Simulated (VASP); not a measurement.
# Si2Ni (Fm-3m) in VASP: further runs

Si2Ni is run at these levels: PBE, PBEsol+U; tasks: elastic constants, single point.

Everything below comes from runs of VASP 6.6.1. Logs are shortened: lines on timing, memory, paths and dates and some standing lists are left out, and cuts for length are marked.

## (1) The cell of the first run

The structure is cubic, space group Fm-3m (No. 225). The conventional cell has a = 5.406 Å, b = 5.406 Å, c = 5.406 Å, α = 90.00°, β = 90.00°, γ = 90.00°. Ni (site symmetry m-3m) has 8 Si at 2.34 Å within 3.1 Å. Si (site symmetry -43m) has 4 Ni at 2.34 Å and 6 Si at 2.70 Å within 3.1 Å.

## (2) Elastic constants, PBE, collinear spin, ferromagnetic start

File INCAR:

```
  ALGO = Normal
  EDIFF = 1E-8
  ENCUT = 600
  GGA = PE
  IBRION = 6
  ISIF = 3
  ISMEAR = -1
  ISPIN = 2
  LASPH = T
  LCHARG = F
  LMAXMIX = 4
  LORBIT = 11
  LREAL = F
  LWAVE = F
  MAGMOM = 1 0 0
  NBANDS = 20
  NELM = 150
  NFREE = 2
  NSW = 1
  POTIM = 0.015
  PREC = Accurate
  SIGMA = 0.05
```

File KPOINTS:

```
k-points
0
Gamma
  7 7 7
```

File POSCAR:

```
Si2Ni
1.0
    0.0000000000      2.7030000000      2.7030000000
    2.7030000000      0.0000000000      2.7030000000
    2.7030000000      2.7030000000      0.0000000000
Ni Si
1 2
Direct
    0.0000000000      0.0000000000      0.0000000000
    0.7500000000      0.7500000000      0.7500000000
    0.2500000000      0.2500000000      0.2500000000
```

Potentials or basis: VASP PAW PBE potentials, release 64 (Ni, Si).

The run is started by

```sh
$ cat potpaw_PBE.64/Ni/POTCAR potpaw_PBE.64/Si/POTCAR > POTCAR
$ mpirun -np 1 vasp_std > vasp.out
```

OUTCAR:

```text
EDIFF = 1E-8
   ENCUT = 600
   GGA = PE
   IBRION = 6
   ISIF = 3
   ISMEAR = -1
   ISPIN = 2
   LASPH = T
   LORBIT = 11
   LREAL = F
   NELM = 150
   NFREE = 2
   NSW = 1
   POTIM = 0.015
   PREC = Accurate

 ion  position               nearest neighbor table
   1  0.000  0.000  0.000-   2 2.34   2 2.34   3 2.34   3 2.34   2 2.34   2 2.34   3 2.34   3 2.34

   2  0.750  0.750  0.750-   1 2.34   1 2.34   1 2.34   1 2.34   3 2.70   3 2.70   3 2.70   3 2.70
                             3 2.70   3 2.70
   3  0.250  0.250  0.250-   1 2.34   1 2.34   1 2.34   1 2.34   2 2.70   2 2.70   2 2.70   2 2.70
                             2 2.70   2 2.70

  LATTYP: Found a face centered cubic cell.
 ALAT       =     5.4060000000

  Lattice vectors:

 A1 = (   0.0000000000,   2.7030000000,   2.7030000000)
 A2 = (   2.7030000000,   0.0000000000,   2.7030000000)
 A3 = (   2.7030000000,   2.7030000000,   0.0000000000)

Analysis of symmetry for initial positions (statically):
=====================================================================
 Subroutine PRICEL returns:
 Original cell was already a primitive cell.

 Routine SETGRP: Setting up the symmetry group for a
 face centered cubic supercell.

 Subroutine GETGRP returns: Found 48 space group operations
 (whereof 48 operations were pure point group operations)
 out of a pool of 48 trial point group operations.

The static configuration has the point symmetry O_h .

Analysis of symmetry for dynamics (positions and initial velocities):
=====================================================================
 Subroutine PRICEL returns:
 Original cell was already a primitive cell.

 Routine SETGRP: Setting up the symmetry group for a
 face centered cubic supercell.

 Subroutine GETGRP returns: Found 48 space group operations
 (whereof 48 operations were pure point group operations)
 out of a pool of 48 trial point group operations.

The dynamic configuration has the point symmetry O_h .

Analysis of structural, dynamic, and magnetic symmetry:
=====================================================================
 Subroutine PRICEL returns:
 Original cell was already a primitive cell.

 Routine SETGRP: Setting up the symmetry group for a
 face centered cubic supercell.

 Subroutine GETGRP returns: Found 48 space group operations
 (whereof 48 operations were pure point group operations)
 out of a pool of 48 trial point group operations.

The overall configuration has the point symmetry O_h .

 Subroutine INISYM returns: Found 48 space group operations
 (whereof 48 operations are pure point group operations),
 and found     1 'primitive' translations

----------------------------------------------------------------------------------------

                                     Primitive cell

  volume of cell :      39.4974

  direct lattice vectors                    reciprocal lattice vectors
     0.000000000  2.703000000  2.703000000    -0.184979652  0.184979652  0.184979652
     2.703000000  0.000000000  2.703000000     0.184979652 -0.184979652  0.184979652
     2.703000000  2.703000000  0.000000000     0.184979652  0.184979652 -0.184979652

  length of vectors
     3.822619259  3.822619259  3.822619259     0.320394156  0.320394156  0.320394156

  position of ions in fractional coordinates (direct lattice)
     0.000000000  0.000000000  0.000000000
     0.750000000  0.750000000  0.750000000
     0.250000000  0.250000000  0.250000000

  ion indices of the primitive-cell ions
   primitive index   ion index
                 1           1
                 2           2
                 3           3

----------------------------------------------------------------------------------------

 KPOINTS: k-points

Automatic generation of k-mesh.
 Grid dimensions read from file:
 generate k-points for:    7    7    7

 Generating k-lattice:

[... 87 lines left out ...]
 finite differences with symmetry
 spin polarized calculation
  energy-cutoff  :      600.00
  volume of cell :       39.50
 maximum number of plane-waves:      1363
   NGX = 15   NGY = 15   NGZ = 15

--------------------------------------- Ionic step        1  -------------------------------------------

 number of electron      18.0000004 magnetization       0.0000096

 number of electron      18.0000004 magnetization      -0.0000048

 Free energy of the ion-electron system (eV)
  ---------------------------------------------------
  ext. energy  EPLUGINS =         0.00000000
  ---------------------------------------------------
  free energy    TOTEN  =       -17.37835743 eV

  energy without entropy =      -17.37144547  energy(sigma->0) =      -17.37490145

------------------------ aborting loop because EDIFF is reached ----------------------------------------

  FORCE on cell =-STRESS in cart. coord.  units (eV):
  Direction    XX          YY          ZZ          XY          YZ          ZX
  --------------------------------------------------------------------------------------
  -------------------------------------------------------------------------------------
  Total        0.7325884      0.7325884      0.7325884      0.0000000      0.0000000     -0.0000000
  in kB       29.7168290     29.7168290     29.7168290      0.0000000      0.0000000     -0.0000000
  external PRESSURE =      29.7168290 kB  Pullay stress =       0.0000000 kB
[... 96 lines left out ...]
  FREE ENERGIE OF THE ION-ELECTRON SYSTEM (eV)
  ---------------------------------------------------
  free  energy   TOTEN  =       -17.3618928528 eV

  energy  without entropy=      -17.3558053651  energy(sigma->0) =      -17.35884911

[... ionic steps 4 to 14 ...]

--------------------------------------- Ionic step       15  -------------------------------------------

 number of electron      18.0000002 magnetization       0.0000001

 number of electron      18.0000002 magnetization      -0.0000001
[... 75 lines left out ...]
 number of electron      18.0000004 magnetization      -0.0000000

 number of electron      18.0000004 magnetization       0.0000000

 Free energy of the ion-electron system (eV)
  ---------------------------------------------------
  ext. energy  EPLUGINS =         0.00000000
  ---------------------------------------------------
  free energy    TOTEN  =       -17.37741923 eV

  energy without entropy =      -17.37051136  energy(sigma->0) =      -17.37396529

 E-fermi :  10.3853     XC(G=0): -11.5865

 val. band max:       10.3449566832   @ k =   0.0000  -0.4286   0.4286
 cond. band min:      10.3985906038   @ k =   0.1429  -0.2857  -0.2857
 fundamental gap:      0.0536339206
 Fermi energy:        10.3853484543

 spin component 1

 k-point     1 :       0.0000    0.0000    0.0000
  band No.  band energies     occupation
      1      -3.3992      1.00000
      2       5.2353      1.00000
      3       5.2441      1.00000
      4       5.2546      1.00000
      5       6.9328      1.00000
      6       6.9333      1.00000
[... 541 lines left out ...]
     19      21.2604      0.00000
     20      24.8436      0.00000

 [... further k-points ...]

 spin component 2

 k-point     1 :       0.0000    0.0000    0.0000
  band No.  band energies     occupation
      1      -3.3992      1.00000
      2       5.2353      1.00000
      3       5.2441      1.00000
      4       5.2546      1.00000
      5       6.9328      1.00000
      6       6.9333      1.00000
[... 541 lines left out ...]
     19      21.2604      0.00000
     20      24.8436      0.00000

 [... further k-points ...]

------------------------ aborting loop because EDIFF is reached ----------------------------------------

  FORCE on cell =-STRESS in cart. coord.  units (eV):
  Direction    XX          YY          ZZ          XY          YZ          ZX
  --------------------------------------------------------------------------------------
  -------------------------------------------------------------------------------------
  Total        0.7363466      0.7343511      0.7343511      0.0000000     -0.1124958      0.0000000
  in kB       29.8692790     29.7883339     29.7883339      0.0000000     -4.5632960      0.0000000
  external PRESSURE =      29.8153156 kB  Pullay stress =       0.0000000 kB
[... 18 lines left out ...]
  FREE ENERGIE OF THE ION-ELECTRON SYSTEM (eV)
  ---------------------------------------------------
  free  energy   TOTEN  =       -17.3774192304 eV

  energy  without entropy=      -17.3705113578  energy(sigma->0) =      -17.37396529

 INTERNAL STRAIN TENSORS FROM STRAINED CELLS
 ============================================

 INTERNAL STRAIN TENSOR FOR ION    1 for displacements in x,y,z  (eV/Angst):
          X           Y           Z          XY          YZ          ZX
  --------------------------------------------------------------------------------
  x     0.00000     0.00000     0.00000     0.00000    -0.00000     0.00000
  y    -0.00000     0.00000     0.00000     0.00000     0.00000    -0.00000
  z    -0.00000     0.00000     0.00000     0.00000     0.00000     0.00000

 INTERNAL STRAIN TENSORS FROM DISPLACED ATOMS
 ============================================

 INTERNAL STRAIN TENSOR FOR ION    1 for displacements in x,y,z  (eV/Angst):
          X           Y           Z          XY          YZ          ZX
  --------------------------------------------------------------------------------
  x     0.00000     0.00000     0.00000     0.00000     0.00000     0.00000
  y     0.00000     0.00000     0.00000     0.00000     0.00000     0.00000
  z     0.00000     0.00000     0.00000     0.00000     0.00000     0.00000

 INTERNAL STRAIN TENSOR FOR ION    3 for displacements in x,y,z  (eV/Angst):
          X           Y           Z          XY          YZ          ZX
  --------------------------------------------------------------------------------
  x     0.00000     0.00000     0.00000     0.00000    -7.49970     0.00000
  y    -0.00000     0.00000    -0.00000     0.00000     0.00000    -7.49970
  z    -0.00000    -0.00000     0.00000    -7.49970     0.00000     0.00000

 Eigenvectors and eigenvalues of the dynamical matrix
 ----------------------------------------------------

   1 f  =   10.027357 THz    63.003742 2PiTHz  334.476627 cm-1    41.469798 meV
             X         Y         Z           dx          dy          dz
      0.000000  0.000000  0.000000     0.000000   -0.000000    0.000000
      4.054500  4.054500  4.054500     0.054744    0.022251    0.704633
      1.351500  1.351500  1.351500    -0.054744   -0.022251   -0.704633
[... 43 lines left out ...]
   9 f/i=    0.000398 THz     0.002498 2PiTHz    0.013263 cm-1     0.001644 meV
             X         Y         Z           dx          dy          dz
      0.000000  0.000000  0.000000    -0.492603   -0.517934    0.003697
      4.054500  4.054500  4.054500    -0.340792   -0.358316    0.002557
      1.351500  1.351500  1.351500    -0.340792   -0.358316    0.002557

--------------------------------------------------------------------------------------------------------

 ELASTIC MODULI CONTR FROM IONIC RELAXATION (kBar)
 Direction    XX          YY          ZZ          XY          YZ          ZX
 --------------------------------------------------------------------------------
 XX          -0.0000      0.0000     -0.0000     -0.0000      0.0000     -0.0000
 YY           0.0000     -0.0000      0.0000     -0.0000      0.0000      0.0000
 ZZ          -0.0000      0.0000     -0.0000      0.0000      0.0000     -0.0000
 XY          -0.0000     -0.0000      0.0000   -394.9247      0.0000     -0.0000
 YZ           0.0000      0.0000      0.0000      0.0000   -394.9247      0.0000
 ZX          -0.0000      0.0000     -0.0000     -0.0000      0.0000   -394.9247
 --------------------------------------------------------------------------------

 TOTAL ELASTIC MODULI (kBar)
 Direction    XX          YY          ZZ          XY          YZ          ZX
 --------------------------------------------------------------------------------
 XX        1920.4340   1469.2321   1469.2321     -0.0000      0.0000     -0.0000
 YY        1469.2321   1920.4340   1469.2321     -0.0000      0.0000      0.0000
 ZZ        1469.2321   1469.2321   1920.4340      0.0000      0.0000     -0.0000
 XY          -0.0000     -0.0000      0.0000    911.9080      0.0000     -0.0000
 YZ           0.0000      0.0000      0.0000      0.0000    911.9080      0.0000
 ZX          -0.0000      0.0000     -0.0000     -0.0000      0.0000    911.9080
 --------------------------------------------------------------------------------

 total charge

# of ion       s       p       d       tot
------------------------------------------
    1        0.558   0.804   8.447   9.809
    2        0.739   0.846   0.000   1.584
    3        0.739   0.846   0.000   1.584
--------------------------------------------------
tot          2.035   2.496   8.447  12.978

 magnetization (x)

# of ion       s       p       d       tot
------------------------------------------
    1        0.000   0.000  -0.000   0.000
    2       -0.000  -0.000   0.000  -0.000
    3       -0.000  -0.000   0.000  -0.000
--------------------------------------------------
tot          0.000  -0.000  -0.000  -0.000
```

Run time: 12 min. Hardware: 1 thread of Intel Xeon 6975P-C (Granite Rapids), shared host; peak memory 0.42 GiB.

Results:

```
Net moment                                            : 0.00 μB per cell
Valence electrons inside the program's atomic spheres : Ni 9.81; Si 1.58
Elastic constants C11, C12, C44                       : 195, 150, 91 GPa
Voigt bulk modulus                                    : 165 GPa
Highest phonon frequency at Γ                         : 334 cm⁻¹
```

Phonon frequencies in cm⁻¹ (negative: imaginary):
```tsv
q point	frequencies
(0.000, 0.000, 0.000)	0 0 0 312 312 312 334 334 334
```

Elastic tensor in Voigt notation (GPa, in the Cartesian axes of the cell as first typed):
```
195 150 150   0   0   0
150 195 150   0   0   0
150 150 195   0   0   0
  0   0   0  91   0   0
  0   0   0   0  91   0
  0   0   0   0   0  91
```

Clamped-ion elastic tensor (GPa):
```
195 150 150   0   0   0
150 195 150   0   0   0
150 150 195   0   0   0
  0   0   0 131   0   0
  0   0   0   0 131   0
  0   0   0   0   0 131
```

Note on the elastic constants: the cell is under a pressure of 3.0 GPa, the mean of the first three numbers on the first "in kB" line of OUTCAR. With IBRION = 6, VASP's tables follow a convention in which the nine constants of the upper-left block (C11, C12, …, C33) lack the cell's pressure, while stability, moduli and sound speeds follow from the slopes of stress against strain, which include it. So 3.0 GPa was added to those nine, and the others, such as C44, are unchanged. That makes C11 195 GPa in place of 192, and the Voigt bulk modulus 165 GPa in place of 162. The table in the OUTCAR excerpt is as VASP printed it.

Caveat: the cell is under stress, which shifts elastic constants; the moments typed at the start vanished in this run.

## (3) Single point, PBEsol+U, collinear spin, ferromagnetic start

File INCAR:

```
SYSTEM = Si2Ni
PREC = Accurate
ENCUT = 520
EDIFF = 1E-6
ISMEAR = -1
SIGMA = 0.05
LREAL = .False.
LASPH = .True.
NELM = 150
ALGO = Normal
ISIF = 2
LWAVE = .False.
LCHARG = .False.
ISPIN = 2
MAGMOM = 1 0 0
LORBIT = 11
LMAXMIX = 4
LDAU = .True.
LDAUTYPE = 2
LDAUL = 2 -1
LDAUU = 1 0
LDAUJ = 0 0
LDAUPRINT = 1
GGA = PS
NBANDS = 20
```

File KPOINTS:

```
regular mesh
0
Gamma
  9 9 9
  0 0 0
```

POSCAR is that of step 2.

Potentials or basis: VASP PAW PBE potentials, release 64 (Ni, Si).

The run is started by

```sh
$ cat potpaw_PBE.64/Ni/POTCAR potpaw_PBE.64/Si/POTCAR > POTCAR
$ mpirun -np 1 vasp_std > vasp.out
```

Wall time 1.8 min (1 thread of Intel Xeon 8259CL, shared host); peak memory 0.19 GiB.

The run converged. Its results:

```
Free energy                                           : -18.3557 eV
Pressure                                              : -1.6 GPa
Band gap on the k mesh                                : zero (filled and empty bands overlap)
Net moment                                            : 0.00 μB per cell
Valence electrons inside the program's atomic spheres : Ni 9.86; Si 1.58
```

Levels at points of the mesh, in eV from the Fermi level:
Spin up:
```tsv
k point	band 7	band 8	band 9	band 10	band 11	band 12
(0.00, 0.00, 0.00)	-0.26	1.69	1.69	1.69	2.31	2.31
```
Spin down:
| k point | band 6 | band 7 | band 8 | band 9 | band 10 | band 11 | band 12 | band 13 |
| --- | --- | --- | --- | --- | --- | --- | --- | --- |
| (0.00, 0.00, 0.00) | -3.65 | -0.26 | 1.69 | 1.69 | 1.69 | 2.31 | 2.31 | 2.31 |

Eigenvalues of the final occupation matrices:
```
    site  spin  trace               eigenvalues
site 1 d     1   4.27  0.83 0.83 0.83 0.89 0.89
site 1 d     2   4.27  0.83 0.83 0.83 0.89 0.89
```

Caveat: the moments typed at the start vanished in this run; the PAW data sets were made with another functional, which shifts forces and pressure a little; the U is typed as a test and isn't derived for this compound.

The gap in the log of VASP goes by the Fermi energy; the results here count the filled bands.